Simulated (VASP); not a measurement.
# Mg109O107 (a cell with a defect) in VASP: notebook, part 2 of 2

VASP 6.6.1. The steps go on from the part before.

## Step 3: Single point, PBEsol

The input, INCAR:

```
SYSTEM = Mg109O107
  PREC = Accurate
  ENCUT = 520
  EDIFF = 1E-7
  ISMEAR = -1
  SIGMA = 0.05
  LREAL = Auto
  LASPH = .TRUE.
  NELM = 100
  ALGO = Normal
  ISIF = 2
  LWAVE = .FALSE.
  LCHARG = .FALSE.
  GGA = PS
  NBANDS = 544
  NELECT = 858.0
  LUSENCCL = .FALSE.
```

The input, KPOINTS:

```
regular mesh
0
G
  1 1 1
  0 0 0
```

The input, POSCAR:

```
Mg109O107
1.0
   12.6432110000      0.0000000000      0.0000000000
    0.0000000000     12.6432110000      0.0000000000
    0.0000000000      0.0000000000     12.6432110000
O Mg
107 109
Direct
    0.1662150000      0.0003360000      0.9995860000
    0.1662550000      0.9998810000      0.3329290000
    0.1661470000      0.0004740000      0.6664910000
    0.1661440000      0.3334270000      0.9994450000
    0.1657890000      0.3329850000      0.3324380000
    0.1664890000      0.3335180000      0.6663930000
[... 208 lines left out ...]
    0.6678830000      0.8352540000      0.4993700000
    0.6670300000      0.8345650000      0.8335290000
```

Potentials or basis: VASP PAW PBE potentials, release 64 (O, Mg).

On the command line:

```console
$ cat potpaw_PBE.64/O/POTCAR potpaw_PBE.64/Mg/POTCAR > POTCAR
$ mpirun -np 1 vasp_gam > vasp.out
```

OUTCAR:

```text
SYSTEM = Mg109O107
   PREC = Accurate
   ENCUT = 520
   EDIFF = 1E-7
   ISMEAR = -1
   LREAL = Auto
   LASPH = .TRUE.
   NELM = 100
   ISIF = 2
   GGA = PS
   NELECT = 858.0

 ion  position               nearest neighbor table
   1  0.166  0.000  1.000- 165 2.10 136 2.10 117 2.10 163 2.10 142 2.10 108 2.11
   2  0.166  1.000  0.333- 137 2.10 118 2.10 143 2.10 109 2.11 164 2.11 163 2.11
   3  0.166  0.000  0.666- 144 2.10 138 2.10 119 2.10 110 2.10 164 2.11 165 2.11
   4  0.166  0.333  0.999- 166 2.10 168 2.10 120 2.10 111 2.10 139 2.11 136 2.11
   5  0.166  0.333  0.332- 121 2.06 112 2.09 167 2.11 166 2.11 137 2.11 140 2.12
[... 929 lines left out ...]
  in kB       -0.4421898     -0.4380444     -0.4812124      2.2961226      2.2815440     -2.2910341
  external PRESSURE =      -0.4538155 kB  Pullay stress =       0.0000000 kB

 VOLUME and BASIS-vectors are now :
 -----------------------------------------------------------------------------
  energy-cutoff  :      520.00
  volume of cell :     2021.03
      direct lattice vectors                 reciprocal lattice vectors
    12.643211000  0.000000000  0.000000000     0.079093831  0.000000000  0.000000000
     0.000000000 12.643211000  0.000000000     0.000000000  0.079093831  0.000000000
     0.000000000  0.000000000 12.643211000     0.000000000  0.000000000  0.079093831

 POSITION                                       TOTAL-FORCE (eV/Angst)
 -----------------------------------------------------------------------------------
      2.10149      0.00425     12.63798        -0.000935      0.003736     -0.006148
      2.10200     12.64171      4.20929         0.000357     -0.001307     -0.000226
      2.10063      0.00599      8.42659        -0.000313      0.005309     -0.001072
      2.10059      4.21559     12.63619         0.000709      0.004358     -0.007311
      2.09611      4.21000      4.20308         0.003149      0.001492      0.002668
      2.10496      4.21674      8.42535         0.007020      0.006231     -0.001391
[... 208 lines left out ...]
      8.44419     10.56029      6.31364         0.001290      0.007300     -0.002597
      8.43340     10.55158     10.53848         0.003820      0.005035      0.003411
 -----------------------------------------------------------------------------------
    total drift:                               -0.125818      0.089416     -0.135195

  FREE ENERGIE OF THE ION-ELECTRON SYSTEM (eV)
  ---------------------------------------------------
  free  energy   TOTEN  =     -1347.5201484788 eV

  energy  without entropy=    -1347.5201484787  energy(sigma->0) =    -1347.52014848
```

OSZICAR:

```text
N       E                     dE             d eps       ncg     rms          rms(c)
DAV:   1     0.862447331370E+04    0.86245E+04   -0.47465E+05  1104   0.154E+03
DAV:   2    -0.457073415605E+03   -0.90815E+04   -0.86921E+04  1560   0.358E+02
[... 12 lines left out ...]
DAV:  15    -0.134752014879E+04    0.42326E-04   -0.21529E-04  1440   0.440E-02    0.145E-02
DAV:  16    -0.134752015910E+04   -0.10308E-04   -0.18432E-04  1264   0.231E-02    0.257E-02
DAV:  17    -0.134752015229E+04    0.68138E-05   -0.25116E-05  1248   0.817E-03    0.171E-02
DAV:  18    -0.134752014927E+04    0.30166E-05   -0.64737E-06  1288   0.346E-03    0.960E-03
DAV:  19    -0.134752014828E+04    0.99175E-06   -0.55648E-06  1272   0.408E-03    0.262E-03
DAV:  20    -0.134752014844E+04   -0.16489E-06   -0.76887E-07  1056   0.145E-03    0.151E-03
DAV:  21    -0.134752014848E+04   -0.36958E-07   -0.26577E-07   920   0.863E-04
   1 F= -.13475201E+04 E0= -.13475201E+04  d E =-.104154E-09
```

Run time: 6.9 min. Hardware: 1 × NVIDIA H100 80GB with 1 thread of AMD EPYC 7R13 (Zen 3), shared host; peak memory 2.2 GiB.

Results:

```
Free energy   : -1347.5201 eV
Largest force : 0.037 eV/Å
```

Levels at points of the mesh, in eV from the Fermi level:
```tsv
k point	band 427	band 428	band 429	band 430	band 431	band 432
(0.00, 0.00, 0.00)	-2.77	-2.77	-1.19	1.96	2.30	2.30
```

Caveat: the k points lie up to 0.50 Å⁻¹ apart; the cell carries a net charge on a neutralising background, which shifts energy and pressure; the cell is charged against a uniform background, so pressure and absolute levels hang on convention; the PAW data sets were made with another functional, which shifts forces and pressure a little.

## Step 4: Single point, PBEsol, collinear spin

The input, INCAR:

```
PREC = Accurate
ENCUT = 520
EDIFF = 1E-6
ISMEAR = -1
SIGMA = 0.05
LREAL = Auto
LASPH = T
NELM = 150
ALGO = Normal
ISIF = 2
LWAVE = F
LCHARG = F
ISPIN = 2
MAGMOM = 0 0 0 0 0 0 0 0 0 0 0 0 0 0 0 0 0 0 0 0 0 0 0 0 0 0 0 0 0 0 0 0 0 0 0 0 0 0 0 0 0 0 0 0 0 0 0 0 0 0 0 0 0 0 0 0 0 0 0 0 0 0 0 0 0 0 0 0 0 0 0 0 0 0 0 0 0 0 0 0 0 0 0 0 0 0 0 0 0 0 0 0 0 0 0 0 0 0 0 0 0 0 0 0 0 0 0 0 0 0 0 0 0 0 0 0 0 0 0 0 0 0 0 0 0 0 0 0 0 0 0 0 0 0 0.143 0 0 0 0 0 0 0 0 0 0 0 0 0 0.143 0.143 0 0 0 0 0 0 0 0 0 0 0 0 0 0 0 0 0 0 0 0 0 0 0 0 0 0.143 0 0 0.143 0 0 0 0 0 0 0 0 0 0 0 0 0 0 0 0 0 0 0 0 0 0 0 0.143 0 0 0 0 0 0 0 0 0.143 0 0 0 0
LORBIT = 11
GGA = PS
NELECT = 857.0
NBANDS = 548
LUSENCCL = F
```

The input, KPOINTS:

```
Automatic mesh
0
Gamma
  1 1 1
```

The input, POSCAR:

```
Mg109O107
1.0
   12.6432110000      0.0000000000      0.0000000000
    0.0000000000     12.6432110000      0.0000000000
    0.0000000000      0.0000000000     12.6432110000
O Mg
107 109
Direct
    0.1663010000      0.0003620000      0.0003270000
    0.1663410000      0.0004460000      0.3335090000
    0.1664190000      0.0000200000      0.6668020000
    0.1663630000      0.3335570000      0.0004360000
    0.1670390000      0.3339040000      0.3338590000
    0.1663700000      0.3334080000      0.6669910000
[... 208 lines left out ...]
    0.6683020000      0.8356930000      0.5005650000
    0.6671850000      0.8345910000      0.8345500000
```

On the command line:

```console
$ cat potpaw_PBE.64/O/POTCAR potpaw_PBE.64/Mg/POTCAR > POTCAR
$ mpirun -np 1 vasp_gam > vasp.out
```

Wall time 12 min (1 × NVIDIA H100 80GB with 1 thread of AMD EPYC 7R13 (Zen 3), shared host); peak memory 2.7 GiB.

The run converged. Its results:

```
Free energy                                           : -1352.3317 eV
Largest force                                         : 0.037 eV/Å
Net moment                                            : 1.00 μB per cell
Site moments                                          : O +0.00, +0.02, -0.00 (each value once); Mg +0.00, -0.00, +0.09, +0.01 (each value once) μB
Valence electrons inside the program's atomic spheres : O 5.08, 5.04, 5.07, 5.06, 5.09, 5.11 (each value once); Mg 0.41, 0.40, 0.42, 0.43, 0.60, 0.53 (each value once)
```

Levels at points of the mesh, in eV from the Fermi level:
Spin up:
```tsv
k point	band 425	band 426	band 427	band 428	band 429	band 430	band 431	band 432	band 433	band 434
(0.00, 0.00, 0.00)	-1.68	-1.41	-1.41	-1.41	-0.57	3.27	3.31	3.32	4.29	5.11
```
Spin down:
| k point | band 424 | band 425 | band 426 | band 427 | band 428 | band 429 | band 430 | band 431 | band 432 | band 433 |
| --- | --- | --- | --- | --- | --- | --- | --- | --- | --- | --- |
| (0.00, 0.00, 0.00) | -1.69 | -1.68 | -1.41 | -1.40 | -1.40 | 0.57 | 3.32 | 3.89 | 3.90 | 4.49 |

Caveat: the k points lie up to 0.50 Å⁻¹ apart; the cell carries a net charge on a neutralising background, which shifts energy and pressure; the cell is charged against a uniform background, so pressure and absolute levels hang on convention; the PAW data sets were made with another functional, which shifts forces and pressure a little.
